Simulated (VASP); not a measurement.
# Co (P6_3/mmc) in VASP: relaxation of cell and atoms with PBEsol

Aim: the relaxation of cell and atoms of Co with PBEsol.

All numbers are computed with VASP 6.6.1; they aren't measurements. Logs are shortened: lines on timing, memory, paths and dates and some standing lists are left out, and cuts for length are marked.

### Step 1. The cell of the first run

The structure is hexagonal, space group P6_3/mmc (No. 194). The conventional cell has a = 2.443 Å, b = 2.443 Å, c = 3.990 Å, α = 90.00°, β = 90.00°, γ = 120.00°. Within 3.2 Å of Co (site symmetry -6m2) lie 12 Co at 2.44 Å.

### Step 2. Relaxation of cell and atoms, PBEsol, collinear spin, ferromagnetic start

The input, INCAR:

```
  PREC = Accurate
  ENCUT = 600
  EDIFF = 1E-7
  ISMEAR = 0
  SIGMA = 0.1
  LREAL = F
  LASPH = T
  NELM = 150
  ALGO = Fast
  ISIF = 3
  LWAVE = F
  LCHARG = F
  ISPIN = 2
  MAGMOM = 1.8 1.8
  LORBIT = 11
  LMAXMIX = 4
  GGA = PS
  IBRION = 2
  NSW = 80
  EDIFFG = -0.01
```

The input, KPOINTS:

```
regular mesh
0
Gamma
  18 18 10
```

The input, POSCAR:

```
Co
1.0
    2.4432292639      0.0000000000      0.0000000000
   -1.2216146320      2.1158986098      0.0000000000
    0.0000000000      0.0000000000      3.9901792929
Co
2
Direct
    0.3333333333      0.6666666667      0.2500000000
    0.6666666667      0.3333333333      0.7500000000
```

Potentials or basis: VASP PAW PBE potentials, release 64 (Co).

Run with:

```console
cat potpaw_PBE.64/Co/POTCAR > POTCAR
mpirun -np 1 vasp_std > vasp.out
```

OUTCAR:

```text
PREC = Accurate
   ENCUT = 600
   EDIFF = 1E-7
   ISMEAR = 0
   LREAL = F
   LASPH = T
   NELM = 150
   ISIF = 3
   ISPIN = 2
   LORBIT = 11
   GGA = PS
   IBRION = 2
   NSW = 80
   EDIFFG = -0.01

 ion  position               nearest neighbor table
   1  0.333  0.667  0.250-   2 2.44   2 2.44   2 2.44   2 2.44   2 2.44   2 2.44
   2  0.667  0.333  0.750-   1 2.44   1 2.44   1 2.44   1 2.44   1 2.44   1 2.44

  LATTYP: Found a hexagonal cell.
 ALAT       =     2.4432292639
 C/A-ratio  =     1.6331579487

  Lattice vectors:

 A1 = (   2.4432292639,   0.0000000000,   0.0000000000)
 A2 = (  -1.2216146320,   2.1158986098,   0.0000000000)
 A3 = (   0.0000000000,   0.0000000000,   3.9901792929)

Analysis of symmetry for initial positions (statically):
=====================================================================
 Subroutine PRICEL returns:
 Original cell was already a primitive cell.

 Routine SETGRP: Setting up the symmetry group for a
 hexagonal supercell.

 Subroutine GETGRP returns: Found 24 space group operations
 (whereof 12 operations were pure point group operations)
 out of a pool of 24 trial point group operations.

The static configuration has the point symmetry D_3d.
 The point group associated with its full space group is D_6h.

Analysis of symmetry for dynamics (positions and initial velocities):
=====================================================================
 Subroutine PRICEL returns:
 Original cell was already a primitive cell.

 Routine SETGRP: Setting up the symmetry group for a
 hexagonal supercell.

 Subroutine GETGRP returns: Found 24 space group operations
 (whereof 12 operations were pure point group operations)
 out of a pool of 24 trial point group operations.

The dynamic configuration has the point symmetry D_3d.
 The point group associated with its full space group is D_6h.

Analysis of structural, dynamic, and magnetic symmetry:
=====================================================================
 Subroutine PRICEL returns:
 Original cell was already a primitive cell.

 Routine SETGRP: Setting up the symmetry group for a
 hexagonal supercell.

 Subroutine GETGRP returns: Found 24 space group operations
 (whereof 12 operations were pure point group operations)
 out of a pool of 24 trial point group operations.

The overall configuration has the point symmetry D_3d.
 The point group associated with its full space group is D_6h.

 Subroutine INISYM returns: Found 24 space group operations
 (whereof 12 operations are pure point group operations),
 and found     1 'primitive' translations

----------------------------------------------------------------------------------------

                                     Primitive cell

  volume of cell :      20.6277

  direct lattice vectors                    reciprocal lattice vectors
     2.443229264  0.000000000  0.000000000     0.409294377  0.236306219  0.000000000
    -1.221614632  2.115898610  0.000000000     0.000000000  0.472612438  0.000000000
     0.000000000  0.000000000  3.990179293     0.000000000  0.000000000  0.250615305

  length of vectors
     2.443229264  2.443229264  3.990179293     0.472612438  0.472612438  0.250615305

  position of ions in fractional coordinates (direct lattice)
     0.333333333  0.666666667  0.250000000
     0.666666667  0.333333333  0.750000000

  ion indices of the primitive-cell ions
   primitive index   ion index
                 1           1
                 2           2

----------------------------------------------------------------------------------------

 KPOINTS: regular mesh

Automatic generation of k-mesh.
 Grid dimensions read from file:
 generate k-points for:   18   18   10

 Generating k-lattice:

  Cartesian coordinates                     Fractional coordinates (reciprocal lattice)
     0.022738577  0.013128123  0.000000000     0.055555556  0.000000000  0.000000000
     0.000000000  0.026256247  0.000000000     0.000000000  0.055555556  0.000000000
     0.000000000  0.000000000  0.025061530     0.000000000  0.000000000  0.100000000

  Length of vectors
     0.026256247  0.026256247  0.025061530

  Shift w.r.t. Gamma in fractional coordinates (k-lattice)
     0.000000000  0.000000000  0.000000000

 Subroutine IBZKPT returns following result:
 ===========================================

 Found    222 irreducible k-points:

 Following reciprocal coordinates:
            Coordinates               Weight
  0.000000  0.000000  0.000000      1.000000
  0.055556 -0.000000  0.000000      6.000000
  0.111111 -0.000000  0.000000      6.000000
  0.166667 -0.000000  0.000000      6.000000
  0.222222 -0.000000  0.000000      6.000000
  0.277778 -0.000000  0.000000      6.000000
[... 16 lines left out ...]
  0.333333  0.111111  0.000000     12.000000
  0.388889  0.111111  0.000000     12.000000
 [... further k-points ...]
   k-points           NKPTS =    222   k-points in BZ     NKDIM =    222   number of bands    NBANDS=     15
   number of dos      NEDOS =    301   number of ions     NIONS =      2
   total plane-waves  NPLWV =  12800
   dimension x,y,z NGX =    20 NGY =   20 NGZ =   32
   dimension x,y,z NGXF=    40 NGYF=   40 NGZF=   64
   ions per type =               2
   NGX,Y,Z   is equivalent  to a cutoff of  13.61, 13.61, 13.33 a.u.
   NGXF,Y,Z  is equivalent  to a cutoff of  27.22, 27.22, 26.66 a.u.
 SYSTEM =  unknown system
   PREC   = accura    normal or accurate (medium, high low for compatibility)
   ISTART =      0    job   : 0-new  1-cont  2-samecut
   ICHARG =      2    charge: 1-file 2-atom 10-const
   ISPIN  =      2    spin polarized calculation?
   LNONCOLLINEAR =      F non collinear calculations
   LSORBIT =      F    spin-orbit coupling
   LASPH  =      T    aspherical Exc in radial PAW
   ENCUT  =  600.0 eV  44.10 Ry    6.64 a.u.   4.88  4.88  7.97*2*pi/ulx,y,z
   NELM   =    150;   NELMIN=  2; NELMDL= -5     # of ELM steps
   EDIFF  = 0.1E-06   stopping-criterion for ELM
   LREAL  =      F    real-space projection
   EDIFFG = -.1E-01   stopping-criterion for IOM
   NSW    =     80    number of steps for IOM
   IBRION =      2    ionic relax: 0-MD 1-quasi-New 2-CG
   NFREE  =      1    steps in history (QN), initial steepest desc. (CG)
   ISIF   =      3    stress and relaxation
   ISYM   =      2    0-nonsym 1-usesym 2-fastsym
   POTIM  = 0.5000    time-step for ionic-motion
   TEBEG  =    0.0;   TEEND  =   0.0 temperature during run
   PSTRESS=    0.0 pullay stress
   NELECT =      18.0000    total number of electrons
   NUPDOWN=      -1.0000    fix difference up-down
   EMIN   =  10.00;   EMAX   =-10.00  energy-range for DOS
   EFERMI =   0.00;   METHOD = LEGACY
   ISMEAR =     0;   SIGMA  =   0.10  broadening in eV -4-tet -1-fermi 0-gaus
   EFERMI_NEDOS =   21; number of points for ismear=-14 and -15
   IALGO  =     68    algorithm
   IMIX   =      4    mixing-type and parameters
     AMIX     =   0.40;   BMIX     =  1.00
     AMIX_MAG =   1.60;   BMIX_MAG =  1.00
  volume/ion in A,a.u.               =      10.31        69.60
  Fermi-wavevector in a.u.,A,eV,Ry     =   1.564403  2.956292 33.298289  2.447355
  Thomas-Fermi vector in A             =   2.667032
   LORBIT       =     11    0 simple, 1 ext, 2 COOP (PROOUT), +10 PAW based schemes
   GGA     = PS    functional components
   LHFCALC =     F    Hartree Fock is set to
   AEXX    =    0.0000 exact exchange contribution
   IVDW    =     0    specifies the selected vdW correction
   LEPSILON=     F    determine dielectric tensor
   LRPA    =     F    only Hartree local field effects (RPA)
 conjugate gradient relaxation of ions
 spin polarized calculation
 RMM-DIIS sequential band-by-band and
 Gauss-broadening in eV      SIGMA  =   0.10
  energy-cutoff  :      600.00
  volume of cell :       20.63
 maximum number of plane-waves:       705
 NGX is ok and might be reduce to    20
   NGX =  9   NGY =  9   NGZ = 15

--------------------------------------- Ionic step        1  -------------------------------------------

 number of electron      18.0000001 magnetization       3.1394125

 Free energy of the ion-electron system (eV)
  ---------------------------------------------------
  ext. energy  EPLUGINS =         0.00000000
  ---------------------------------------------------
  free energy    TOTEN  =       -15.47629275 eV

  energy without entropy =      -15.46763797  energy(sigma->0) =      -15.47196536

------------------------ aborting loop because EDIFF is reached ----------------------------------------

  FORCE on cell =-STRESS in cart. coord.  units (eV):
  Direction    XX          YY          ZZ          XY          YZ          ZX
  --------------------------------------------------------------------------------------
  -------------------------------------------------------------------------------------
  Total        0.2226631      0.2226631     -0.2655201     -0.0000000      0.0000000      0.0000000
  in kB       17.2944756     17.2944756    -20.6232243     -0.0000000      0.0000000      0.0000000
  external PRESSURE =       4.6552423 kB  Pullay stress =       0.0000000 kB
[... 129 lines left out ...]
  energy  without entropy=      -15.4695549780  energy(sigma->0) =      -15.47379892

--------------------------------------- Ionic step        5  -------------------------------------------

 number of electron      18.0000001 magnetization       3.1312171

 Free energy of the ion-electron system (eV)
  ---------------------------------------------------
  ext. energy  EPLUGINS =         0.00000000
  ---------------------------------------------------
  free energy    TOTEN  =       -15.47813676 eV

  energy without entropy =      -15.46961764  energy(sigma->0) =      -15.47387720

 E-fermi :  10.7724     XC(G=0): -13.8718

 val. band max:       10.7711457802   @ k =   0.2222   0.2222   0.4000
 cond. band min:      10.7754390089   @ k =   0.2222   0.1111   0.1000
 fundamental gap:      0.0042932288
 Fermi energy:        10.7724473086

 spin component 1

 k-point     1 :       0.0000    0.0000    0.0000
  band No.  band energies     occupation
      1       1.5181      1.00000
      2       5.4033      1.00000
      3       8.1284      1.00000
      4       8.1446      1.00000
      5       8.1446      1.00000
      6       8.4875      1.00000
      7       8.4875      1.00000
      8       8.8630      1.00000
      9       8.8630      1.00000
     10      10.0626      1.00000
     11      10.0626      1.00000
     12      10.6351      0.97393
     13      17.5872      0.00000
     14      33.1012      0.00000
     15      36.2135      0.00000
[... 399 lines left out ...]
      1       5.8997      1.00000
      2       6.0758      1.00000
      3       6.2004      1.00000
      4       7.7383      1.00000
      5       7.9060      1.00000
      6       8.2203      1.00000
      7       8.5777      1.00000
      8      10.0376      1.00000
      9      10.2165      1.00000
     10      10.2411      1.00000
     11      12.0081      0.00000
     12      15.6173      0.00000
     13      20.5243      0.00000
     14      21.3785      0.00000
     15      23.6252      0.00000

 [... further k-points ...]

 spin component 2

 k-point     1 :       0.0000    0.0000    0.0000
  band No.  band energies     occupation
      1       1.5827      1.00000
      2       6.3353      1.00000
      3       9.7036      1.00000
      4       9.7196      1.00000
      5       9.7196      1.00000
      6      10.1159      1.00000
      7      10.1159      1.00000
      8      10.5601      0.99866
      9      10.5601      0.99866
     10      10.6581      0.94711
     11      11.8747      0.00000
     12      11.8747      0.00000
     13      18.6013      0.00000
     14      32.9373      0.00000
     15      36.3137      0.00000
[... 443 lines left out ...]
  FREE ENERGIE OF THE ION-ELECTRON SYSTEM (eV)
  ---------------------------------------------------
  free  energy   TOTEN  =       -15.4781367569 eV

  energy  without entropy=      -15.4696176425  energy(sigma->0) =      -15.47387720

 reached required accuracy - stopping structural energy minimisation

 total charge

# of ion       s       p       d       tot
------------------------------------------
    1        0.510   0.569   7.293   8.372
    2        0.510   0.569   7.293   8.372
--------------------------------------------------
tot          1.020   1.138  14.586  16.744

 magnetization (x)

# of ion       s       p       d       tot
------------------------------------------
    1       -0.015  -0.053   1.640   1.572
    2       -0.015  -0.053   1.640   1.572
--------------------------------------------------
tot         -0.031  -0.105   3.281   3.145
```

Wall time 15 min (1 thread of Intel Xeon 8259CL, shared host); peak memory 0.22 GiB.

Results:

| Quantity | Value |
| --- | --- |
| Free energy | -15.4781 eV |
| Relaxed volume | 10.33 Å³/atom |
| Relaxed cell | a = 2.454 Å, b = 2.454 Å, c = 3.963 Å, α = 90.00°, β = 90.00°, γ = 120.00° |
| Space group after relaxing (to 0.1 Å) | P6_3/mmc (No. 194) |
| Energy gained by relaxing | 0.9 meV/atom |
| Ionic steps | 5 |
| Pressure after relaxing | 0.0 GPa |
| Net moment | 3.13 μB per cell |
| Site moments | Co +1.57 μB |
| Valence electrons inside the program's atomic spheres | Co 8.37 |

Step by step:
```
step  energy change (eV)  largest force (eV/Å)  pressure (GPa)  volume (Å³)
   1              0.0000                0.0000            0.47        20.63
   2             -0.0017                0.0000           -0.67        20.72
   3             -0.0018                0.0000           -0.53        20.70
   4             -0.0018                0.0000            0.57        20.61
   5             -0.0018                0.0000            0.02        20.66
```

Final structure:
```yaml
crystal:
  lattice:
    - [2.45353, 0.00000, 0.00000]
    - [-1.22677, 2.12482, 0.00000]
    - [0.00000, 0.00000, 3.96272]
  atoms:
    - { symbol: Co, position: [0.33333, 0.66667, 0.25000] }
    - { symbol: Co, position: [0.66667, 0.33333, 0.75000] }
```

Levels at points of the mesh, in eV from the Fermi level:
Spin up:
```
           k point  band 6  band 7  band 8  band 9  band 10  band 11  band 12  band 13  band 14  band 15
(0.00, 0.00, 0.00)   -2.28   -2.28   -1.91   -1.91    -0.71    -0.71    -0.14     6.81    22.33    25.44
(0.50, 0.00, 0.00)   -2.55   -2.19   -0.57   -0.46    -0.41     1.45     3.56    10.06    10.77    13.19
(0.00, 0.00, 0.50)   -2.70   -2.70   -2.70   -1.05    -1.05    -1.05    -1.05    15.59    15.59    23.09
(0.50, 0.00, 0.50)   -1.77   -1.00   -1.00   -0.47    -0.47     1.65     1.65     7.70     7.70    18.94
```
Spin down:
| k point | band 5 | band 6 | band 7 | band 8 | band 9 | band 10 |
| --- | --- | --- | --- | --- | --- | --- |
| (0.00, 0.00, 0.00) | -1.05 | -0.66 | -0.66 | -0.21 | -0.21 | -0.11 |
| (0.50, 0.00, 0.00) | -1.23 | -1.11 | -0.67 | 1.24 | 1.39 | 1.42 |
| (0.00, 0.00, 0.50) | -1.12 | -1.12 | -1.12 | -1.12 | 0.74 | 0.74 |
| (0.50, 0.00, 0.50) | -0.09 | -0.09 | 0.26 | 0.26 | 1.35 | 1.35 |

Caveat: the PAW data sets were made with another functional, which shifts forces and pressure a little.
